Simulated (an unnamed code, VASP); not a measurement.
**One calculation of Ge, two programs**

```
CELL_PARAMETERS angstrom
5.93633 0.00000 0.00000
-2.96817 5.14101 0.00000
0.00000 0.00000 5.90572
ATOMIC_POSITIONS crystal
Ge 0.35771 0.08110 0.70427
Ge 0.91890 0.27660 0.37094
Ge 0.72340 0.64229 0.03761
Ge 0.91890 0.64229 0.62906
Ge 0.72340 0.08110 0.96239
Ge 0.35771 0.27660 0.29573
Ge 0.21645 0.78355 0.16667
Ge 0.21645 0.43289 0.83333
Ge 0.56711 0.78355 0.50000
```

Alike in both runs: functional PBE; k mesh 6 × 6 × 8; occupations gaussian, width 0.1 eV; no spin polarisation.

The unnamed code relaxed the structure, and its values are those at the end. VASP's run is a single point on that final structure, the one shown.

|  | VASP | unnamed code |
| --- | --- | --- |
| version | VASP 6.6.1 | unnamed code |
| potentials or method | VASP PAW PBE potentials, release 64 (Ge_d) | scalar-relativistic, plane waves, PAW |
| plane-wave cutoff (eV) | 520 | 420 |
| valence electrons in the cell | 126 | 126 |

|  | VASP | unnamed code | unnamed code less VASP |
| --- | --- | --- | --- |
| gap on the k mesh at the Fermi level (eV) | none | none | - |
| pressure (GPa) | 0.1 | 0.0 | -0.09 |
| rms of the force components (eV/Å) | 0.004 | 0.004 | -0.0001 |

A gap of «none» marks a metal or a gap that the smearing closes.

Time and hardware:

- unnamed code: 5.9 min of wall time on 1 thread of an AMD EPYC 9R45 (Zen 5), started by `dft run input.yaml --threads 1 --pin off --max-ram 2560MiB --backend cpu --events-out ev --progress --plain --runs-dir out`.

Each time is that of a single run on a shared host, so it is rough. The unnamed code's time covers its whole relaxation, of 18 steps. The unnamed code was a development build. These times show the scale of the cost.
